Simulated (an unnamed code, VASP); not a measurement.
## TePb: VASP beside the unnamed code

File INCAR:

```
PREC = Accurate
ENCUT = 600
EDIFF = 1E-6
ISMEAR = -1
SIGMA = 0.05
LREAL = False
LASPH = True
NELM = 100
ALGO = Normal
ISIF = 3
LWAVE = False
LCHARG = False
GGA = PE
IBRION = 2
NSW = 60
EDIFFG = -0.005
```

The input KPOINTS:

```
regular mesh
0
Gamma
  11 11 11
```

Contents of POSCAR:

```
TePb
1.0
    0.0000000000      3.0853790180      3.0853790180
    3.0853790180      0.0000000000      3.0853790180
    3.0853790180      3.0853790180      0.0000000000
Pb Te
1 1
Direct
    0.0000000000      0.0000000000      0.0000000000
    0.5000000000      0.5000000000      0.5000000000
```

Input for the unnamed code:

```yaml
crystal:
  lattice:
    - [0.0, 3.085379018, 3.085379018]
    - [3.085379018, 0.0, 3.085379018]
    - [3.085379018, 3.085379018, 0.0]
  atoms:
    - { symbol: Pb, position: [0.0, 0.0, 0.0] }
    - { symbol: Te, position: [0.5, 0.5, 0.5] }
kpoints:
  mp_grid: { grid: [11, 11, 11] }
scf:
  occupations: { method: fermi_dirac, width: 0.05 }
hamiltonian:
  xc: pbe
  pseudopotentials: { kind: paw }
output:
  forces: true
  stress: true
relax:
  f_tol: 0.005
  max_steps: 40
  cell: {}
```

Alike in both runs: task relaxation of cell and atoms; functional PBE; k mesh 11 × 11 × 11; occupations fermi-dirac, width 0.05 eV; no spin polarisation.

|  | VASP | unnamed code |
| --- | --- | --- |
| version | VASP 6.6.1 | unnamed code |
| potentials or method | VASP PAW PBE potentials, release 64 (Pb_d, Te) | PAW with the unnamed code's default frozen-core files, scalar-relativistic |
| plane-wave cutoff (eV) | 600 | 420 |
| valence electrons in the cell | 20 | 30 |

|  | VASP | unnamed code | unnamed code less VASP |
| --- | --- | --- | --- |
| relaxed volume (Å³/atom) | 35.39 | 35.40 | +0.016 |
| relaxed cell length with the largest relative difference (Å) | 4.643 | 4.644 | +0.0007 |

VASP's potentials hold 20 valence electrons a cell and the unnamed code's 30, so a difference there can come from the potentials and not from the codes.

Neither program's run includes spin-orbit coupling. Noted on VASP's run: the volume moved by over 15 %.

How long it took:

|  | VASP | unnamed code |
| --- | --- | --- |
| wall time | not given | 14 s |
| run on | 1 core | 1 thread |
| processor | Intel Xeon Platinum 8488C (Sapphire Rapids) | Arm Neoverse V2 |
| launch command | `mpirun -np 1 vasp_std > vasp.out` | `dft run input.yaml --threads 1 --pin off --max-ram 3584MiB --backend cpu --events-out ev --progress --plain --runs-dir out` |

Each time is that of a single run on a host shared with other jobs, which can slow it. The unnamed code's time covers its whole relaxation, of 5 steps. The unnamed code was a development build. These times show the scale of the cost.
